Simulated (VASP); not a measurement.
Input of a VASP 6.6.1 run:

The input INCAR:

```
SYSTEM = ZrB2
PREC = Accurate
ENCUT = 500
EDIFF = 1E-6
ISMEAR = 1
SIGMA = 0.05
LREAL = .FALSE.
LASPH = .TRUE.
NELM = 120
ALGO = Normal
ISIF = 2
LWAVE = .FALSE.
LCHARG = .FALSE.
GGA = PS
NBANDS = 16
GGA_COMPAT = .FALSE.
```

File KPOINTS:

```
Automatic mesh
0
G
  12 12 9
  0 0 0
```

File POSCAR:

```
ZrB2
1.0
    3.1700000000      0.0000000000      0.0000000000
   -1.5850000000      2.7453005300      0.0000000000
    0.0000000000      0.0000000000      3.5330000000
Zr B
1 2
Direct
    0.0000000000      0.0000000000      0.0000000000
    0.3333333300      0.6666666700      0.5000000000
    0.6666666700      0.3333333300      0.5000000000
```

Potentials or basis: VASP PAW PBE potentials, release 64 (Zr_sv, B).

Run with:

```sh
$ cat potpaw_PBE.64/Zr_sv/POTCAR potpaw_PBE.64/B/POTCAR > POTCAR
$ mpirun -np 1 vasp_std > vasp.out
```

Problem. Predict the pressure.

Solution. -3.8 GPa.

Problem. Estimate the band gap on the k mesh.

Solution. Zero (bands 9 and 10 overlap by 1.29 eV).

Stress tensor (GPa, compression positive):
```
-3.65  0.00  0.00
 0.00 -3.65  0.00
 0.00  0.00 -4.03
```

Caveat: the cell stands under tension; the PAW data sets were made with another functional, which shifts forces and pressure a little.

Run time: the PBEsol single point behind this (3 atoms in its input) took 40 s of wall time on one MPI rank of Intel Xeon 8481C. The host was shared with other jobs.
